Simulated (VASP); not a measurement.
Here is a VASP 6.6.1 calculation.

Contents of INCAR:

```
PREC = Accurate
ENCUT = 520
EDIFF = 1E-6
ISMEAR = -1
SIGMA = 0.05
LREAL = F
LASPH = T
NELM = 100
ALGO = Normal
ISIF = 2
LWAVE = F
LCHARG = F
GGA = PS
NBANDS = 20
```

The input KPOINTS:

```
Automatic mesh
0
Gamma
  9 9 9
```

POSCAR

```
CdF2
1.0
    0.0000000000      2.5750390067      2.5750390067
    2.5750390067      0.0000000000      2.5750390067
    2.5750390067      2.5750390067      0.0000000000
Cd F
1 2
Direct
    0.0000000000      0.0000000000      0.0000000000
    0.7500000000      0.7500000000      0.7500000000
    0.2500000000      0.2500000000      0.2500000000
```

Potentials or basis: VASP PAW PBE potentials, release 64 (Cd, F).

Launch:

```sh
$ cat potpaw_PBE.64/Cd/POTCAR potpaw_PBE.64/F/POTCAR > POTCAR
$ mpirun -np 1 vasp_std > vasp.out
```

(1) What does it give for the band gap on the k mesh?

(2) What does it give for the pressure?

## Answers

(1) 3.40 eV (least direct gap 3.65 eV).

(2) 21.7 GPa.

Caveat: the cell stands under pressure; the PAW data sets were made with another functional, which shifts forces and pressure a little; an odd mesh through Γ misses points on the zone boundary, where band edges can lie.

The PBEsol single point behind this (3 atoms in its input) needed 17 s on one MPI rank of Intel Xeon Platinum 8488C (Sapphire Rapids). The host was shared with other jobs.
